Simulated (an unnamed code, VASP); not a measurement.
Two plane-wave programs on GaAs

```
CELL_PARAMETERS angstrom
0.00000 2.83308 2.83308
2.77982 0.00000 2.83308
2.77982 2.83308 0.00000
ATOMIC_POSITIONS crystal
Ga 0.00000 0.00000 0.00000
As 0.25000 0.25000 0.25000
```

Change from the starting cell: uniaxial_x strain -1.9%.

Alike in both runs: task single point; functional HSE06; k mesh 6 × 6 × 6; no spin polarisation.

```csv
,VASP,unnamed code
version,VASP 6.6.1,unnamed code
potentials or method,"VASP PAW PBE potentials, release 64 (Ga_d, As)","plane waves, PAW"
plane-wave cutoff (eV),520,420
occupations,"gaussian, width 0.01 eV",fixed
valence electrons in the cell,18,28
```

|  | VASP | unnamed code | unnamed code less VASP |
| --- | --- | --- | --- |
| gap on the k mesh at the Fermi level (eV) | 1.44 | 1.45 | +0.003 |
| pressure (GPa) | 1.9 | 2.1 | +0.16 |
| traceless stress, the component that is largest in VASP (GPa) | 0.84 | 0.83 | -0.005 |

VASP's potentials hold 18 valence electrons a cell and the unnamed code's 28, so a difference there can come from the potentials and not from the codes. The unnamed code's warnings: stress exchange threshold loose, stress scf threshold loose.

Cost of the runs:

- unnamed code: 41 s of wall time on 4 threads of an Arm Neoverse V1, started by `dft run input.yaml --threads 4 --pin off --max-ram 5529MiB --backend cpu --events-out ev --progress --plain --runs-dir out`.

Each time is that of a single run on a shared host, so it is rough. A run may also have computed things that aren't shown. The unnamed code was a development build.
